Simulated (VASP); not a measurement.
BiB: single point with PBEsol

The system is BiB.

```
B Bi
1.0
     0.00000    2.78396    2.78396
     2.78396    0.00000    2.78396
     2.78396    2.78396    0.00000
B Bi
1 1
Cartesian
  0.0000 0.0000 0.0000
  1.3920 1.3920 1.3920
```

- Program: VASP 6.6.1
- Task: single point
- Functional: PBEsol
- Potentials or basis: VASP PAW PBE potentials, release 64 (B, Bi_d)
- Cutoff: 500 eV
- k mesh: 6 × 6 × 6
- Occupations: gaussian, width 0.05 eV
- Spin: no spin polarisation
- Dipole correction: no
- Further INCAR settings: ALGO = Normal; EDIFF = 1e-06; NBANDS = 16

| Quantity | Value |
| --- | --- |
| Pressure | -4.3 GPa |
| Band gap on the k mesh | zero (filled and empty bands touch) |

Levels at points of the mesh, in eV from the Fermi level:
```tsv
k point	band 6	band 7	band 8	band 9	band 10	band 11	band 12	band 13
(0.00, 0.00, 0.00)	-13.87	-0.04	-0.02	-0.02	-0.02	2.68	2.68	2.68
(0.50, 0.00, 0.00)	-11.95	-7.48	-1.56	-1.56	0.21	4.02	4.02	5.87
(0.50, 0.50, 0.00)	-11.09	-7.63	-3.35	-3.35	0.80	0.87	8.10	8.31
```

It took 23 s on 1 thread of Intel(R) Xeon(R) Processor (Emerald Rapids), with other jobs on the host, peak memory 0.16 GiB.

Caveat: the cell stands under tension; the PAW data sets were made with another functional, which shifts forces and pressure a little; spin-orbit coupling is left out, which moves the levels of the heavy elements.
